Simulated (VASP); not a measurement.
Input of a VASP 6.6.1 run:

The input POSCAR:

```
ZnGeSb2
1.0
    4.3293953816      0.0000000000      0.0000000000
    0.0000000000      4.3293953816      0.0000000000
    0.0000000000      0.0000000000      6.0774914103
Zn Sb Ge
1 2 1
Direct
    0.0000000000      0.0000000000      0.0000000000
    0.0000000000      0.5000000000      0.2389723065
    0.5000000000      0.0000000000      0.7610276935
    0.5000000000      0.5000000000      0.5000000000
```

The input INCAR.step1:

```
SYSTEM = ZnGeSb2
PREC     = Accurate       ! precision mode
ENCUT    = 550            ! plane-wave cutoff, eV
ISMEAR   = -1             ! smearing method
SIGMA    = 0.02           ! smearing width, eV
LREAL    = .FALSE.        ! projectors in reciprocal space
LASPH    = .TRUE.         ! aspherical terms in the spheres
NELM     = 120            ! most SCF steps
NBANDS   = 26             ! bands
GGA      = PE             ! functional
ALGO     = Normal         ! electronic algorithm
EDIFF    = 1E-5           ! SCF threshold, eV
LWAVE    = .TRUE.         ! write WAVECAR
LCHARG   = .FALSE.        ! write CHGCAR
GGA_COMPAT= .FALSE.
```

File INCAR.step2:

```
SYSTEM = ZnGeSb2
PREC     = Accurate       ! precision mode
ENCUT    = 550            ! plane-wave cutoff, eV
EDIFF    = 1E-6           ! SCF threshold, eV
ISMEAR   = -1             ! smearing method
SIGMA    = 0.02           ! smearing width, eV
LREAL    = .FALSE.        ! projectors in reciprocal space
LASPH    = .TRUE.         ! aspherical terms in the spheres
NELM     = 120            ! most SCF steps
ALGO     = Normal         ! electronic algorithm
ISIF     = 2              ! what is computed and relaxed
LWAVE    = .FALSE.        ! write WAVECAR
LCHARG   = .TRUE.         ! write CHGCAR
METAGGA  = R2SCAN         ! meta-GGA
LMIXTAU  = .TRUE.       
LELF     = .TRUE.         ! ELF
LVHAR    = .TRUE.       
NBANDS   = 26             ! bands
ISTART   = 1            
GGA_COMPAT= .FALSE.
```

Contents of KPOINTS:

```
Automatic mesh
0
G
  6 6 4
  0 0 0
```

Potentials or basis: VASP PAW PBE potentials, release 64 (Zn, Sb, Ge_d).

Command:

```console
$ cat potpaw_PBE.64/Zn/POTCAR potpaw_PBE.64/Sb/POTCAR potpaw_PBE.64/Ge_d/POTCAR > POTCAR
$ cp INCAR.step1 INCAR
$ mpirun -np 1 vasp_std > vasp.out
$ cp INCAR.step2 INCAR
$ mpirun -np 1 vasp_std > vasp.out
```

**Question.** What does it give for the largest force?

**Answer.** 0.019 eV/Å.

**Question.** Estimate the pressure.

**Answer.** 0.1 GPa.

Forces on the atoms (eV/Å):
```
Zn   0.000  0.000  0.000
Sb   0.000  0.000 -0.019
Sb   0.000  0.000  0.019
Ge   0.000  0.000  0.000
```

Caveat: the PAW data sets were made with another functional, which shifts forces and pressure a little.

Run time: the r2SCAN single point behind this (4 atoms in its input) took 5.9 min on one MPI rank of Intel Xeon (Emerald Rapids). The host was shared with other jobs, which can slow a run.
